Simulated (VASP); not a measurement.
Crystal: Ga2O3.

```
CELL_PARAMETERS angstrom
2.50017 1.44347 4.48288
-2.50017 1.44347 4.48288
0.00000 -2.88695 4.48288
ATOMIC_POSITIONS crystal
Ga 0.35570 0.35570 0.35570
Ga 0.14430 0.14430 0.14430
Ga 0.64430 0.64430 0.64430
Ga 0.85570 0.85570 0.85570
O 0.55278 0.94722 0.25000
O 0.25000 0.55278 0.94722
O 0.94722 0.25000 0.55278
O 0.44722 0.05278 0.75000
O 0.75000 0.44722 0.05278
O 0.05278 0.75000 0.44722
```

Base run:

* Program: VASP 6.6.1
* Functional: PBEsol
* Potentials or basis: VASP PAW PBE potentials, release 64 (Ga_d, O)
* Cutoff: 600 eV
* k mesh: 6 × 6 × 6
* Occupations: gaussian, width 0.02 eV
* Spin: no spin polarisation

Its results: band gap on the k mesh 2.70 eV (least direct gap 2.96 eV); pressure 0.5 GPa; largest force 0.031 eV/Å.

**Question.** The run is repeated on the same cell with these changes: functional from PBEsol to r2SCAN; cutoff from 600 eV to 660 eV. What comes out?

**Answer.** Band gap on the k mesh 3.46 eV (least direct gap 3.72 eV); pressure -0.2 GPa; largest force 0.044 eV/Å.

Caveats: the PAW data sets were made with another functional, which shifts forces and pressure a little.

A k mesh can miss the band edges.

Wall time of the runs with 10 atoms in the input: PBEsol single point, 6.1 min; r2SCAN single point, 23 min. They ran on one MPI rank of virtual AMD Turin. Launch command: `mpirun -np 1 vasp_std > vasp.out`. Each time covers all that its run computed. The hosts were shared with other jobs, which can slow a run.
